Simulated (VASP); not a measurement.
Input of a VASP 6.6.1 run:

Contents of INCAR:

```
PREC = Accurate
ENCUT = 520
EDIFF = 1E-7
ISMEAR = 0
SIGMA = 0.1
LREAL = Auto
LASPH = True
NELM = 100
ALGO = Normal
ISIF = 2
LWAVE = False
LCHARG = False
GGA = PS
NBANDS = 114
```

KPOINTS

```
Automatic mesh
0
Gamma
  1 1 1
```

Contents of POSCAR:

```
La4BrCl3O4
1.0
    8.1187765177      0.0000000000      0.0000000000
    0.0000000000      8.1187765177      0.0000000000
    0.0000000000      0.0000000000      8.1187765177
Br Cl La O
2 6 8 8
Direct
    0.0402316777      0.6548506402      0.4811927008
    0.4500934337      0.3380529066      0.2830765196
    0.2819060230      0.0859596269     -0.1098227052
    0.9546826401      1.0407600187      0.6064970491
    0.6246082755      0.4010383822     -0.0563527028
    0.1120057927      0.7503379341      0.8557922471
    0.7412592263      0.4271001908      0.5255137878
    0.4118158682      0.7155083019      0.5806411828
    0.5966012230      0.6589875936      0.3046803905
    0.6803988246      0.1304785269      0.1839635562
    0.3438053744      0.3894118767      0.7772189549
    0.7847261205      0.6752841377      0.7385466255
    0.0375199390      0.3316237359      0.3469423002
    0.9497794382      0.2512782555      0.8831844286
    0.1156888600      0.9023222876      0.1397426075
    0.5658747953      0.0738720913      0.6206752937
    0.7989998229      0.3722159359      0.1793366275
    1.0249698316      0.1489104913      0.1080538426
    0.3927907109      0.7284441180      0.1503150133
    0.6659398726      0.8980438104      0.7682470365
    0.0972839933      0.3467075358      0.6138906508
    0.5664678650      0.9493155752      0.3638133152
    0.1926369074      0.3923272174      0.9427284990
   -0.1681746008      0.8565538151      1.0989724844
```

Potentials or basis: VASP PAW PBE potentials, release 64 (Br, Cl, La, O).

Launch:

```bash
$ cat potpaw_PBE.64/Br/POTCAR potpaw_PBE.64/Cl/POTCAR potpaw_PBE.64/La/POTCAR potpaw_PBE.64/O/POTCAR > POTCAR
$ mpirun -np 1 vasp_gam > vasp.out
```

(1) What does it give for the pressure?

(2) Estimate the largest force.

## Answers

(1) 4.2 GPa.

(2) 5.357 eV/Å.

Caveat: the k points lie up to 0.77 Å⁻¹ apart; the PAW data sets were made with another functional, which shifts forces and pressure a little.

Run time: the PBEsol single point behind this (24 atoms in its input) took 2.4 min of wall time on one MPI rank of Intel Xeon 6975P-C (Granite Rapids). The host was shared, so the time is rough.
